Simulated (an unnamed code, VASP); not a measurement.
One calculation of Bi3F, two programs

```
Bi F
1.0
     0.00000    3.75608    3.75608
     3.75608    0.00000    3.75608
     3.75608    3.75608    0.00000
Bi F
3 1
Cartesian
  3.7561 3.7561 3.7561
  1.8780 1.8780 1.8780
  5.6341 5.6341 5.6341
  0.0000 0.0000 0.0000
```

Alike in both runs: functional PBE; k mesh 4 × 4 × 4; occupations gaussian, width 0.1 eV; no spin polarisation.

The unnamed code relaxed the structure, and its values are those at the end. VASP's run is a single point on that final structure, the one shown.

```csv
,VASP,unnamed code
version,VASP 6.6.1,unnamed code
potentials or method,"VASP PAW PBE potentials, release 64 (Bi_d, F), cutoff 600 eV","scalar-relativistic, plane waves, PAW"
valence electrons in the cell,52,52
```

The unnamed code gave:

| Property | Result |
| --- | --- |
| gap on the k mesh at the Fermi level (eV) | none |
| pressure (GPa) | -0.1 |

Q: What did VASP give for the same quantities?

A: gap on the k mesh at the Fermi level (eV): none; pressure (GPa): -0.2.

A gap of «none» marks a metal or a gap that the smearing closes.

The k mesh is coarse, so the values compare programs but aren't converged. Spin-orbit coupling is off throughout.

How long it took:

|  | unnamed code | VASP |
| --- | --- | --- |
| wall time | 5.7 s | not given |
| run on | 1 thread | 1 core |
| processor | Intel Xeon 6975P-C (Granite Rapids) | Intel Xeon 6975P-C (Granite Rapids) |
| launch command | `dft run input.yaml --threads 1 --pin off --max-ram 2560MiB --backend cpu --events-out ev --progress --plain --runs-dir out` | `mpirun -np 1 vasp_std > vasp.out` |

Each time is that of a single run on a shared host, so it is rough. The unnamed code's time covers its whole relaxation, of 5 steps. The unnamed code was a development build.
